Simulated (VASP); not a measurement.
Here is a VASP 6.6.1 calculation.

The input INCAR:

```
PREC = Accurate ; ENCUT = 520
EDIFF = 1E-7 ; ISMEAR = 0
SIGMA = 0.15 ; LREAL = False
LASPH = True ; NELM = 80
ALGO = Fast ; ISIF = 2
LWAVE = False ; LCHARG = False
GGA = PS ; NBANDS = 16
```

File KPOINTS:

```
regular mesh
0
Gamma
  16 16 16
```

File POSCAR:

```
AlRu
1.0
    2.9916000000      0.0000000000      0.0000000000
    0.0000000000      2.9916000000      0.0000000000
    0.0000000000      0.0000000000      3.1411800000
Al Ru
1 1
Direct
    0.0000000000      0.0000000000      0.0000000000
    0.5000000000      0.5000000000      0.5000000000
```

Potentials or basis: VASP PAW PBE potentials, release 64 (Al, Ru_pv).

Launch:

```console
$ cat potpaw_PBE.64/Al/POTCAR potpaw_PBE.64/Ru_pv/POTCAR > POTCAR
$ mpirun -np 1 vasp_std > vasp.out
```

Task: Estimate the band gap on the k mesh.

Result: Zero (an odd number of electrons rules out a gap without spin polarisation).

Task: Predict the pressure.

Result: -12.0 GPa.

Stress tensor (GPa, compression positive):
```
 -9.67   0.00   0.00
  0.00  -9.67   0.00
  0.00   0.00 -16.53
```

Caveat: the cell differs from its parent crystal (strain +0.000 along x and y, +0.050 along z); the stress differs along the axes, from -17 to -10 GPa; the PAW data sets were made with another functional, which shifts forces and pressure a little.

Run time: the PBEsol single point behind this (2 atoms in its input) took 1.8 min on one MPI rank of Intel Xeon 6975P-C (Granite Rapids). The host was shared, so the time is rough.
